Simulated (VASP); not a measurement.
Set up this calculation in VASP 6.6.1, as the native input.

| Quantity | Value |
| --- | --- |
| Task | single point |
| Functional | PBE |
| Potentials or basis | VASP PAW PBE potentials, release 64 (Na_pv, S) |
| Cutoff | 500 eV |
| k mesh | 6 × 6 × 6 |
| Occupations | gaussian, width 0.05 eV |
| Spin | no spin polarisation |
| Dipole correction | no |
| Further INCAR settings | ALGO = Normal; EDIFF = 1e-06; NBANDS = 17 |

The structure of Na2S lies in POSCAR:

```
Na2S
1.0
    0.0000000000      3.3935200000      3.1324800000
    3.3935200000      0.0000000000      3.1324800000
    3.3935200000      3.3935200000      0.0000000000
Na S
2 1
Direct
    0.2500000000      0.2500000000      0.2500000000
    0.7500000000      0.7500000000      0.7500000000
    0.0000000000      0.0000000000      0.0000000000
```

This cell differs from its parent crystal: strain +0.040 along x and y, -0.040 along z.

The input as run:

INCAR

```
SYSTEM = Na2S
PREC     = Accurate       ! precision mode
ENCUT    = 500            ! plane-wave cutoff, eV
EDIFF    = 1E-6           ! SCF threshold, eV
ISMEAR   = 0              ! smearing method
SIGMA    = 0.05           ! smearing width, eV
LREAL    = .False.        ! projectors in reciprocal space
LASPH    = .True.         ! aspherical terms in the spheres
NELM     = 120            ! most SCF steps
ALGO     = Normal         ! electronic algorithm
ISIF     = 2              ! what is computed and relaxed
LWAVE    = .False.        ! write WAVECAR
LCHARG   = .True.         ! write CHGCAR
GGA      = PE             ! functional
LELF     = .True.         ! ELF
LVHAR    = .True.       
NBANDS   = 17             ! bands
GGA_COMPAT= .False.
```

KPOINTS

```
Automatic mesh
0
Gamma
  6 6 6
  0 0 0
```

Potentials or basis: VASP PAW PBE potentials, release 64 (Na_pv, S).

Command:

```console
$ cat potpaw_PBE.64/Na_pv/POTCAR potpaw_PBE.64/S/POTCAR > POTCAR
$ mpirun -np 1 vasp_std > vasp.out
```

Results of the run:

| Item | Value |
| --- | --- |
| Pressure | -0.5 GPa |
| Band gap on the k mesh | 2.28 eV |

Caveat: the cell differs from its parent crystal (strain +0.040 along x and y, -0.040 along z).

Run time: 41 s on 1 thread of Intel Xeon 8259CL, with other jobs on the host, peak memory 0.17 GiB.
